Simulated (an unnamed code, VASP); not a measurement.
## Pt in VASP and in the unnamed code

INCAR

```
SYSTEM = Pt
PREC = Accurate
ENCUT = 520
EDIFF = 1E-6
ISMEAR = 0
SIGMA = 0.15
LREAL = .False.
LASPH = .True.
NELM = 80
ALGO = Fast
ISIF = 2
LWAVE = .False.
LCHARG = .True.
GGA = PS
LELF = .True.
LVHAR = .True.
NBANDS = 11
```

Contents of KPOINTS:

```
Automatic mesh
0
Gamma
  26 26 26
  0 0 0
```

File POSCAR:

```
Pt
1.0
   -1.6150870722      1.5058541302      1.5604706012
    1.6150870722     -1.5058541302      1.5604706012
    1.6150870722      1.5058541302     -1.5604706012
Pt
1
Direct
    0.0000000000      0.0000000000      0.0000000000
```

Input for the unnamed code:

```yaml
crystal:
  lattice:
    - [-1.6150870722, 1.5058541302, 1.5604706012]
    - [1.6150870722, -1.5058541302, 1.5604706012]
    - [1.6150870722, 1.5058541302, -1.5604706012]
  atoms:
    - { symbol: Pt, position: [0.0, 0.0, 0.0] }
basis:
  ecutwfc: 420
kpoints:
  mp_grid: { grid: [26, 26, 26] }
hamiltonian:
  xc: pbesol
scf:
  occupations: { method: gaussian, width: 0.15 }
output:
  forces: true
  stress: true
  eigenvalues: true
```

Change from the starting cell: strain +0.0350 x Voigt [1, -1, 0, 0, 0, 0], atoms carried along.

Alike in both runs: task single point; functional PBEsol; k mesh 26 × 26 × 26; occupations gaussian, width 0.15 eV; no spin polarisation.

|  | VASP | unnamed code |
| --- | --- | --- |
| version | VASP 6.6.1 | unnamed code |
| potentials or method | VASP PAW PBE potentials, release 64 (Pt) | scalar-relativistic, plane waves, PAW |
| plane-wave cutoff (eV) | 520 | 420 |
| valence electrons in the cell | 10 | 18 |

|  | VASP | unnamed code | unnamed code less VASP |
| --- | --- | --- | --- |
| gap on the k mesh at the Fermi level (eV) | none | none | - |
| pressure (GPa) | -0.1 | 0.3 | +0.37 |
| traceless stress, the component that is largest in VASP (GPa) | -3.51 | -3.51 | -0.003 |

VASP's potentials were made for PBE, not for PBEsol. A gap of «none» marks a metal or a gap that the smearing closes. With one functional, cell and mesh, what is left measures potentials, basis and numerics. VASP's potentials hold 10 valence electrons a cell and the unnamed code's 18, so a difference there can come from the potentials and not from the codes.

Spin-orbit coupling is off throughout.

Time and hardware:

- unnamed code: 25 s of wall time on 1 thread of an Arm Neoverse V1, started by `dft run input.yaml --threads 1 --pin off --max-ram 2560MiB --backend cpu --events-out ev --progress --plain --runs-dir out`.

Each time is that of a single run on a host shared with other jobs, which can slow it. A run may also have computed things that aren't shown. The unnamed code was a development build.
